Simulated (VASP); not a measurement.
# Ga2AsP (P-4m2) in VASP: further runs

Ga2AsP is run at these levels: LDA, PBE; tasks: single point.

Everything below comes from runs of VASP 6.6.1. Logs are shortened: lines on timing, memory, paths and dates and some standing lists are left out, and cuts for length are marked.

## 1. The cell of the first run

The structure is tetragonal, space group P-4m2 (No. 115). Conventional cell: a = 3.931 Å, b = 3.931 Å, c = 5.553 Å, α = 90.00°, β = 90.00°, γ = 90.00°. Within 3.1 Å of P (site symmetry -4m2) lie 4 Ga at 2.38 Å. Within 3.1 Å of Ga (site symmetry 2mm) lie 2 P at 2.38 Å and 2 As at 2.43 Å. As (site symmetry -4m2) has 4 Ga at 2.43 Å within 3.2 Å.

## 2. Single point, LDA

File INCAR:

```
  PREC = Accurate
  ENCUT = 500
  EDIFF = 1E-6
  ISMEAR = 0
  SIGMA = 0.01
  LREAL = F
  LASPH = T
  NELM = 120
  ALGO = Normal
  ISIF = 2
  LWAVE = F
  LCHARG = F
  GGA = CA
  NBANDS = 26
  GGA_COMPAT = F
```

File KPOINTS:

```
regular mesh
0
Gamma
  4 4 2
```

File POSCAR:

```
Ga2AsP
1.0
    3.9313280005      0.0000000000      0.0000000000
    0.0000000000      3.9313280005      0.0000000000
    0.0000000000      0.0000000000      5.5531814472
P Ga As
1 2 1
Direct
    0.0000000000      0.0000000000      0.0000000000
    0.0000000000      0.5000000000      0.7585251816
    0.5000000000      0.0000000000      0.2414748184
    0.5000000000      0.5000000000      0.5000000000
```

Potentials or basis: VASP PAW LDA potentials, release 64 (P, Ga_d, As).

Launch:

```console
cat potpaw_LDA.64/P/POTCAR potpaw_LDA.64/Ga_d/POTCAR potpaw_LDA.64/As/POTCAR > POTCAR
mpirun -np 1 vasp_std > vasp.out
```

OUTCAR:

```text
PREC = Accurate
   ENCUT = 500
   EDIFF = 1E-6
   ISMEAR = 0
   LREAL = F
   LASPH = T
   NELM = 120
   ISIF = 2
   GGA = CA

 ion  position               nearest neighbor table
   1  0.000  0.000  0.000-   2 2.38   3 2.38   2 2.38   3 2.38
   2  0.000  0.500  0.759-   1 2.38   1 2.38   4 2.43   4 2.43
   3  0.500  0.000  0.241-   1 2.38   1 2.38   4 2.43   4 2.43
   4  0.500  0.500  0.500-   2 2.43   3 2.43   3 2.43   2 2.43

  LATTYP: Found a simple tetragonal cell.
 ALAT       =     3.9313280005
 C/A-ratio  =     1.4125459505

  Lattice vectors:

 A1 = (   3.9313280005,   0.0000000000,   0.0000000000)
 A2 = (   0.0000000000,   3.9313280005,   0.0000000000)
 A3 = (   0.0000000000,   0.0000000000,   5.5531814472)

Analysis of symmetry for initial positions (statically):
=====================================================================
 Subroutine PRICEL returns:
 Original cell was already a primitive cell.

 Routine SETGRP: Setting up the symmetry group for a
 simple tetragonal supercell.

 Subroutine GETGRP returns: Found  8 space group operations
 (whereof  8 operations were pure point group operations)
 out of a pool of 16 trial point group operations.

The static configuration has the point symmetry D_2d.

Analysis of symmetry for dynamics (positions and initial velocities):
=====================================================================
 Subroutine PRICEL returns:
 Original cell was already a primitive cell.

 Routine SETGRP: Setting up the symmetry group for a
 simple tetragonal supercell.

 Subroutine GETGRP returns: Found  8 space group operations
 (whereof  8 operations were pure point group operations)
 out of a pool of 16 trial point group operations.

The dynamic configuration has the point symmetry D_2d.

 Subroutine INISYM returns: Found  8 space group operations
 (whereof  8 operations are pure point group operations),
 and found     1 'primitive' translations

----------------------------------------------------------------------------------------

                                     Primitive cell

  volume of cell :      85.8263

  direct lattice vectors                    reciprocal lattice vectors
     3.931328001  0.000000000  0.000000000     0.254366972  0.000000000  0.000000000
     0.000000000  3.931328001  0.000000000     0.000000000  0.254366972  0.000000000
     0.000000000  0.000000000  5.553181447     0.000000000  0.000000000  0.180076954

  length of vectors
     3.931328001  3.931328001  5.553181447     0.254366972  0.254366972  0.180076954

  position of ions in fractional coordinates (direct lattice)
     0.000000000  0.000000000  0.000000000
     0.000000000  0.500000000  0.758525182
     0.500000000  0.000000000  0.241474818
     0.500000000  0.500000000  0.500000000

  ion indices of the primitive-cell ions
   primitive index   ion index
                 1           1
                 2           2
                 3           3
                 4           4

----------------------------------------------------------------------------------------

 KPOINTS: regular mesh

Automatic generation of k-mesh.
 Grid dimensions read from file:
 generate k-points for:    4    4    2

 Generating k-lattice:

  Cartesian coordinates                     Fractional coordinates (reciprocal lattice)
     0.063591743  0.000000000  0.000000000     0.250000000  0.000000000  0.000000000
     0.000000000  0.063591743  0.000000000     0.000000000  0.250000000  0.000000000
     0.000000000  0.000000000  0.090038477     0.000000000  0.000000000  0.500000000

  Length of vectors
     0.063591743  0.063591743  0.090038477

  Shift w.r.t. Gamma in fractional coordinates (k-lattice)
     0.000000000  0.000000000  0.000000000

 Subroutine IBZKPT returns following result:
 ===========================================

 Found     12 irreducible k-points:

 Following reciprocal coordinates:
            Coordinates               Weight
  0.000000  0.000000  0.000000      1.000000
  0.250000  0.000000  0.000000      4.000000
  0.500000  0.000000  0.000000      2.000000
  0.250000  0.250000  0.000000      4.000000
  0.500000  0.250000  0.000000      4.000000
  0.500000  0.500000  0.000000      1.000000
  0.000000  0.000000  0.500000      1.000000
  0.250000  0.000000  0.500000      4.000000
  0.500000  0.000000  0.500000      2.000000
  0.250000  0.250000  0.500000      4.000000
  0.500000  0.250000  0.500000      4.000000
  0.500000  0.500000  0.500000      1.000000
   k-points           NKPTS =     12   k-points in BZ     NKDIM =     12   number of bands    NBANDS=     26
   number of dos      NEDOS =    301   number of ions     NIONS =      4
   total plane-waves  NPLWV =  36000
   dimension x,y,z NGX =    30 NGY =   30 NGZ =   40
   dimension x,y,z NGXF=    60 NGYF=   60 NGZF=   80
   ions per type =               1   2   1
   NGX,Y,Z   is equivalent  to a cutoff of  12.69, 12.69, 11.97 a.u.
   NGXF,Y,Z  is equivalent  to a cutoff of  25.37, 25.37, 23.95 a.u.
 SYSTEM =  unknown system
   PREC   = accura    normal or accurate (medium, high low for compatibility)
   ISTART =      0    job   : 0-new  1-cont  2-samecut
   ICHARG =      2    charge: 1-file 2-atom 10-const
   ISPIN  =      1    spin polarized calculation?
   LNONCOLLINEAR =      F non collinear calculations
   LSORBIT =      F    spin-orbit coupling
   LASPH  =      T    aspherical Exc in radial PAW
   ENCUT  =  500.0 eV  36.75 Ry    6.06 a.u.   7.17  7.17 10.12*2*pi/ulx,y,z
   NELM   =    120;   NELMIN=  2; NELMDL= -5     # of ELM steps
   EDIFF  = 0.1E-05   stopping-criterion for ELM
   LREAL  =      F    real-space projection
   EDIFFG = 0.1E-04   stopping-criterion for IOM
   NSW    =      0    number of steps for IOM
   IBRION =     -1    ionic relax: 0-MD 1-quasi-New 2-CG
   NFREE  =      0    steps in history (QN), initial steepest desc. (CG)
   ISIF   =      2    stress and relaxation
   ISYM   =      2    0-nonsym 1-usesym 2-fastsym
   POTIM  = 0.5000    time-step for ionic-motion
   TEBEG  =    0.0;   TEEND  =   0.0 temperature during run
   PSTRESS=    0.0 pullay stress
   NELECT =      36.0000    total number of electrons
   NUPDOWN=      -1.0000    fix difference up-down
   EMIN   =  10.00;   EMAX   =-10.00  energy-range for DOS
   EFERMI =   0.00;   METHOD = LEGACY
   ISMEAR =     0;   SIGMA  =   0.01  broadening in eV -4-tet -1-fermi 0-gaus
   EFERMI_NEDOS =   21; number of points for ismear=-14 and -15
   IALGO  =     38    algorithm
   IMIX   =      4    mixing-type and parameters
     AMIX     =   0.40;   BMIX     =  1.00
     AMIX_MAG =   1.60;   BMIX_MAG =  1.00
  volume/ion in A,a.u.               =      21.46       144.80
  Fermi-wavevector in a.u.,A,eV,Ry     =   1.225469  2.315800 20.432866  1.501773
  Thomas-Fermi vector in A             =   2.360505
   LORBIT       =      0    0 simple, 1 ext, 2 COOP (PROOUT), +10 PAW based schemes
   GGA     = CA    functional components
   LHFCALC =     F    Hartree Fock is set to
   AEXX    =    0.0000 exact exchange contribution
   IVDW    =     0    specifies the selected vdW correction
   LEPSILON=     F    determine dielectric tensor
   LRPA    =     F    only Hartree local field effects (RPA)
 non-spin polarized calculation
 Gauss-broadening in eV      SIGMA  =   0.01
  energy-cutoff  :      500.00
  volume of cell :       85.83
 maximum number of plane-waves:      2212
 NGX is ok and might be reduce to    30
   NGX = 15   NGY = 15   NGZ = 21

 number of electron      35.9999989 magnetization

 Free energy of the ion-electron system (eV)
  ---------------------------------------------------
  ext. energy  EPLUGINS =         0.00000000
  ---------------------------------------------------
  free energy    TOTEN  =       -19.90845675 eV

  energy without entropy =      -19.90845675  energy(sigma->0) =      -19.90845675

 E-fermi :   4.2556     XC(G=0): -10.0205

 val. band max:        4.1563328131   @ k =   0.0000   0.0000   0.0000
 cond. band min:       5.0492845681   @ k =   0.0000   0.0000   0.0000
 fundamental gap:      0.8929517550
 Fermi energy:         4.2556407796

 k-point     1 :       0.0000    0.0000    0.0000
  band No.  band energies     occupation
      1     -10.8177      2.00000
      2     -10.7148      2.00000
      3     -10.7148      2.00000
      4     -10.7103      2.00000
      5     -10.6602      2.00000
      6     -10.6592      2.00000
[... 18 lines left out ...]
     25      11.9812      0.00000
     26      13.9124      0.00000

 k-point     2 :       0.2500    0.0000    0.0000
  band No.  band energies     occupation
      1     -10.8051      2.00000
      2     -10.7441      2.00000
      3     -10.7063      2.00000
      4     -10.6990      2.00000
      5     -10.6745      2.00000
      6     -10.6670      2.00000
[... 18 lines left out ...]
     25      11.8653      0.00000
     26      12.1218      0.00000

 k-point     3 :       0.5000    0.0000    0.0000
  band No.  band energies     occupation
      1     -10.7886      2.00000
      2     -10.7780      2.00000
      3     -10.6914      2.00000
      4     -10.6875      2.00000
      5     -10.6852      2.00000
      6     -10.6831      2.00000
[... 18 lines left out ...]
     25       9.9467      0.00000
     26      10.2516      0.00000

 k-point     4 :       0.2500    0.2500    0.0000
  band No.  band energies     occupation
      1     -10.8049      2.00000
      2     -10.7741      2.00000
      3     -10.6882      2.00000
      4     -10.6842      2.00000
      5     -10.6796      2.00000
      6     -10.6634      2.00000
[... 18 lines left out ...]
     25      10.7181      0.00000
     26      10.9003      0.00000

 k-point     5 :       0.5000    0.2500    0.0000
  band No.  band energies     occupation
      1     -10.8112      2.00000
      2     -10.7954      2.00000
      3     -10.6760      2.00000
      4     -10.6732      2.00000
      5     -10.6726      2.00000
      6     -10.6661      2.00000
[... 18 lines left out ...]
     25      12.6216      0.00000
     26      12.9754      0.00000

 k-point     6 :       0.5000    0.5000    0.0000
  band No.  band energies     occupation
      1     -10.8314      2.00000
      2     -10.8124      2.00000
      3     -10.6638      2.00000
      4     -10.6583      2.00000
      5     -10.6583      2.00000
      6     -10.6550      2.00000
[... 18 lines left out ...]
     25      14.1407      0.00000
     26      14.7869      0.00000

 k-point     7 :       0.0000    0.0000    0.5000
  band No.  band energies     occupation
      1     -10.7717      2.00000
      2     -10.7700      2.00000
      3     -10.6914      2.00000
      4     -10.6914      2.00000
      5     -10.6839      2.00000
      6     -10.6839      2.00000
[... 18 lines left out ...]
     25      10.8000      0.00000
     26      10.8009      0.00000

 k-point     8 :       0.2500    0.0000    0.5000
  band No.  band energies     occupation
      1     -10.7788      2.00000
      2     -10.7726      2.00000
      3     -10.6959      2.00000
      4     -10.6930      2.00000
      5     -10.6887      2.00000
      6     -10.6874      2.00000
[... 18 lines left out ...]
     25      10.0156      0.00000
     26      10.6156      0.00000

 k-point     9 :       0.5000    0.0000    0.5000
  band No.  band energies     occupation
      1     -10.7939      2.00000
      2     -10.7811      2.00000
      3     -10.6949      2.00000
      4     -10.6946      2.00000
      5     -10.6911      2.00000
      6     -10.6871      2.00000
[... 18 lines left out ...]
     25      11.7163      0.00000
     26      12.1029      0.00000

 k-point    10 :       0.2500    0.2500    0.5000
  band No.  band energies     occupation
      1     -10.7886      2.00000
      2     -10.7783      2.00000
      3     -10.6937      2.00000
      4     -10.6872      2.00000
      5     -10.6853      2.00000
      6     -10.6798      2.00000
[... 18 lines left out ...]
     25      10.0797      0.00000
     26      10.1934      0.00000

 k-point    11 :       0.5000    0.2500    0.5000
  band No.  band energies     occupation
      1     -10.8020      2.00000
      2     -10.7887      2.00000
      3     -10.6935      2.00000
      4     -10.6828      2.00000
      5     -10.6768      2.00000
      6     -10.6727      2.00000
[... 18 lines left out ...]
     25      11.7999      0.00000
     26      11.8470      0.00000

 k-point    12 :       0.5000    0.5000    0.5000
  band No.  band energies     occupation
      1     -10.8127      2.00000
      2     -10.7989      2.00000
      3     -10.6897      2.00000
      4     -10.6735      2.00000
      5     -10.6609      2.00000
      6     -10.6609      2.00000
[... 18 lines left out ...]
     25      10.1155      0.00000
     26      10.1155      0.00000

------------------------ aborting loop because EDIFF is reached ----------------------------------------

  FORCE on cell =-STRESS in cart. coord.  units (eV):
  Direction    XX          YY          ZZ          XY          YZ          ZX
  --------------------------------------------------------------------------------------
  -------------------------------------------------------------------------------------
  Total       -1.0208195     -1.0208195     -1.6217258      0.0000000     -0.0000000      0.0000000
  in kB      -19.0563233    -19.0563233    -30.2738455      0.0000000     -0.0000000      0.0000000
  external PRESSURE =     -22.7954974 kB  Pullay stress =       0.0000000 kB

 VOLUME and BASIS-vectors are now :
 -----------------------------------------------------------------------------
  energy-cutoff  :      500.00
  volume of cell :       85.83
      direct lattice vectors                 reciprocal lattice vectors
     3.931328001  0.000000000  0.000000000     0.254366972  0.000000000  0.000000000
     0.000000000  3.931328001  0.000000000     0.000000000  0.254366972  0.000000000
     0.000000000  0.000000000  5.553181447     0.000000000  0.000000000  0.180076954

 POSITION                                       TOTAL-FORCE (eV/Angst)
 -----------------------------------------------------------------------------------
      0.00000      0.00000      0.00000        -0.000000     -0.000000      0.000000
      0.00000      1.96566      4.21223        -0.000000     -0.000000      0.016394
      1.96566      0.00000      1.34095         0.000000     -0.000000     -0.016394
      1.96566      1.96566      2.77659        -0.000000      0.000000      0.000000
 -----------------------------------------------------------------------------------
    total drift:                                0.000000      0.000000     -0.000000

  FREE ENERGIE OF THE ION-ELECTRON SYSTEM (eV)
  ---------------------------------------------------
  free  energy   TOTEN  =       -19.9084567520 eV

  energy  without entropy=      -19.9084567520  energy(sigma->0) =      -19.90845675
```

Run time: 11 s. Hardware: 1 thread of Intel Xeon 8481C, shared host; peak memory 0.17 GiB.

What came out:

- Free energy: -19.9085 eV
- Pressure: -2.3 GPa
- Largest force: 0.016 eV/Å
- Band gap on the k mesh: 0.89 eV

Forces on the atoms (eV/Å):
```
P    0.000  0.000  0.000
Ga   0.000  0.000  0.016
Ga   0.000  0.000 -0.016
As   0.000  0.000  0.000
```

Stress tensor (GPa, compression positive):
```
-1.91  0.00  0.00
 0.00 -1.91  0.00
 0.00  0.00 -3.03
```

Levels at points of the mesh, in eV from the valence-band top:
```
           k point  band 16  band 17  band 18  band 19  band 20  band 21
(0.00, 0.00, 0.00)    -0.03     0.00     0.00     0.89     1.39     1.52
(0.50, 0.00, 0.00)    -3.41    -1.52    -0.98     2.54     3.04     5.42
(0.50, 0.50, 0.00)    -2.71    -2.71    -2.61     1.14     1.59     1.59
(0.00, 0.00, 0.50)    -1.98    -1.48    -1.48     1.70     2.08     3.29
(0.50, 0.00, 0.50)    -1.18    -1.14    -0.88     1.11     1.15     4.35
(0.50, 0.50, 0.50)    -3.61    -3.46    -3.44     4.55     4.62     4.62
```

Caveat: the k points lie up to 0.57 Å⁻¹ apart.

## 3. Single point, PBE

File INCAR:

```
PREC     = Accurate       # precision mode
ENCUT    = 500            # plane-wave cutoff, eV
EDIFF    = 1E-6           # SCF threshold, eV
ISMEAR   = 0              # smearing method
SIGMA    = 0.01           # smearing width, eV
LREAL    = F              # projectors in reciprocal space
LASPH    = T              # aspherical terms in the spheres
NELM     = 120            # most SCF steps
ALGO     = Normal         # electronic algorithm
ISIF     = 2              # what is computed and relaxed
LWAVE    = F              # write WAVECAR
LCHARG   = T              # write CHGCAR
GGA      = PE             # functional
LELF     = T              # ELF
LVHAR    = T            
NBANDS   = 26             # bands
GGA_COMPAT= F
```

File KPOINTS:

```
regular mesh
0
Gamma
  6 6 4
```

POSCAR is that of step 2.

Potentials or basis: VASP PAW PBE potentials, release 64 (P, Ga_d, As).

Launch:

```console
cat potpaw_PBE.64/P/POTCAR potpaw_PBE.64/Ga_d/POTCAR potpaw_PBE.64/As/POTCAR > POTCAR
mpirun -np 1 vasp_std > vasp.out
```

Run time: 36 s. Hardware: 1 thread of Intel Xeon 8481C, shared host; peak memory 0.22 GiB.

Results (log left out):

* Free energy: -17.3244 eV
* Pressure: 2.7 GPa
* Largest force: 0.071 eV/Å
* Band gap on the k mesh: 1.08 eV

Forces on the atoms (eV/Å):
```
P    0.000  0.000  0.000
Ga   0.000  0.000  0.071
Ga   0.000  0.000 -0.071
As   0.000  0.000  0.000
```

Levels at points of the mesh, in eV from the valence-band top:
```
           k point  band 14  band 15  band 16  band 17  band 18  band 19  band 20  band 21  band 22  band 23
(0.00, 0.00, 0.00)    -2.73    -2.73    -0.03     0.00     0.00     1.08     1.55     1.66     3.78     3.78
(0.50, 0.00, 0.00)    -5.43    -3.41    -3.37    -1.52    -0.96     2.66     3.16     5.54     5.58     5.68
(0.50, 0.50, 0.00)    -6.81    -2.82    -2.69    -2.69    -2.57     1.29     1.72     1.72     1.78     9.88
(0.00, 0.00, 0.50)    -3.82    -1.97    -1.97    -1.45    -1.45     1.83     2.21     3.43     3.55     6.55
(0.50, 0.00, 0.50)    -6.54    -1.45    -1.18    -1.12    -0.86     1.27     1.30     4.44     4.57     4.70
(0.50, 0.50, 0.50)    -6.61    -3.57    -3.57    -3.42    -3.38     4.67     4.70     4.70     4.73     5.73
```

A k mesh can miss the band edges.

[end of part 1 of 2]
